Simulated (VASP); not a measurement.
Runs of VASP 6.6.1 on BaCu3. The structure is that of space group Pm-3m (No. 221), or close to it. The cells are those of the table. 

```csv
cell,gap on the mesh (eV),pressure (GPa)
"a = 4.309 Å, 4 atoms",none,1.4
"a = 4.280 Å, 4 atoms",none,2.3
"a = 4.366 Å, 4 atoms",none,(a)
"a = 4.357 Å, 4 atoms",none,-0.3
"a = 4.309, b = 4.395 Å, 4 atoms",none,0.3
"a = 4.251 Å, 4 atoms",none,(b)
"a = 4.338 Å, 4 atoms",none,0.3
```

Alike in all rows: task single point; level PBEsol; potentials or basis VASP PAW PBE potentials, release 64 (Ba_sv, Cu); no spin polarisation; k mesh 8 × 8 × 8; cutoff (eV) 520; smearing gaussian 0.05 eV.

Task: Fill in the values left out.

Result: (a) -0.6; (b) 3.4.

Caveats: the PAW data sets were made with another functional, which shifts forces and pressure a little; spin-orbit coupling is left out, which moves the levels of the heavy elements.

A k mesh can miss the band edges, and the runs leave out spin-orbit coupling on Ba.

A gap of «none» marks levels without a gap at the run's occupations.

Cost: 7 timed runs behind this (PBEsol single point; inputs of 4 atoms) needed 33 s to 2.8 min of wall time each (median 41 s), on one MPI rank of Intel Xeon 6975P-C (Granite Rapids). Launch command: `mpirun -np 1 vasp_std > vasp.out`. The hosts were shared, so the times are rough.
